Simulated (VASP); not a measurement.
Wanted: the native input for a VASP 6.6.1 run.

```yaml
Task: single point
Functional: LDA
Potentials_or_basis: VASP PAW LDA potentials, release 64 (I)
Cutoff: 500 eV
k_mesh: 10 × 10 × 10
Occupations: gaussian, width 0.1 eV
Spin: no spin polarisation
Dipole_correction: no
Further_INCAR_settings: ALGO = Normal; EDIFF = 1e-06; NBANDS = 10
```

The structure of I lies in POSCAR:

```
I
1.0
   -1.4604801459      1.4985119933      2.5277372127
    1.4604801459     -1.4985119933      2.5277372127
    1.4604801459      1.4985119933     -2.5277372127
I
1
Direct
    0.0000000000      0.0000000000      0.0000000000
```

These files were run (other wordings do the same):

INCAR

```
SYSTEM = I
  ALGO = Normal
  EDIFF = 1E-6
  ENCUT = 500
  GGA = CA
  GGA_COMPAT = .False.
  ISIF = 2
  ISMEAR = 0
  LASPH = .True.
  LCHARG = .False.
  LREAL = .False.
  LWAVE = .False.
  NBANDS = 10
  NELM = 120
  PREC = Accurate
  SIGMA = 0.1
```

KPOINTS

```
k-points
0
Gamma
  10 10 10
  0 0 0
```

Potentials or basis: VASP PAW LDA potentials, release 64 (I).

Run with:

```sh
$ cat potpaw_LDA.64/I/POTCAR > POTCAR
$ mpirun -np 1 vasp_std > vasp.out
```

It gave:

```yaml
Pressure: 32.0 GPa
Band_gap_on_the_k_mesh: zero (an odd number of electrons rules out a gap without spin polarisation)
```

Caveat: the cell stands under pressure; spin-orbit coupling is left out, which moves the levels of the heavy elements; an odd number of electrons without spin polarisation forces a metal; a magnetic or distorted state may lie lower.

It took 12 s on 1 thread of Intel(R) Xeon(R) Processor (Emerald Rapids), with other jobs on the host, peak memory 0.15 GiB.
